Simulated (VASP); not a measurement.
## ZrTeMo: single point with PBE

ZrTeMo:

```
CELL_PARAMETERS angstrom
3.83560 0.00000 0.00000
0.00000 3.83560 0.00000
0.00000 0.00000 8.61258
ATOMIC_POSITIONS crystal
Zr 0.00000 0.50000 0.24400
Zr 0.50000 0.00000 0.75600
Te 0.00000 0.50000 0.62300
Te 0.50000 0.00000 0.37700
Mo 0.00000 0.00000 0.00000
Mo 0.50000 0.50000 0.00000
```

- Program: VASP 6.6.1
- Task: single point
- Functional: PBE
- Potentials or basis: VASP PAW PBE potentials, release 64 (Zr_sv, Te, Mo_sv)
- Cutoff: 520 eV
- k mesh: 9 × 9 × 4
- Occupations: fermi-dirac, width 0.1 eV
- Spin: no spin polarisation

The pressure is 5.6 GPa and the largest force is 1.681 eV/Å. The band gap on the k mesh is zero (bands 32 and 33 overlap by 0.84 eV).

Forces in eV/Å, atoms in the order of the input:
```
Zr   0.000  0.000  1.681
Zr   0.000  0.000 -1.681
Te   0.000  0.000  0.430
Te   0.000  0.000 -0.430
Mo   0.000  0.000  0.000
Mo   0.000  0.000  0.000
```

Stress tensor (GPa, compression positive):
```
 1.71  0.00  0.00
 0.00  1.71  0.00
 0.00  0.00 13.38
```

Levels at points of the mesh, in eV from the Fermi level:
| k point | band 30 | band 31 | band 32 | band 33 | band 34 | band 35 |
| --- | --- | --- | --- | --- | --- | --- |
| (0.00, 0.00, 0.00) | -0.57 | -0.57 | -0.34 | 1.16 | 1.16 | 1.30 |
| (0.00, 0.00, 0.50) | -0.86 | -0.86 | 0.42 | 1.32 | 1.32 | 1.60 |

It took 4.7 min on 1 thread of Intel(R) Xeon(R) Processor (Emerald Rapids), with other jobs on the host, peak memory 0.37 GiB.

Caveat: the stress differs along the axes, from 2 to 13 GPa; spin-orbit coupling is left out, which moves the levels of the heavy elements; forces of over 1 eV/Å act on the atoms, so gaps and moduli don't describe the material at rest.
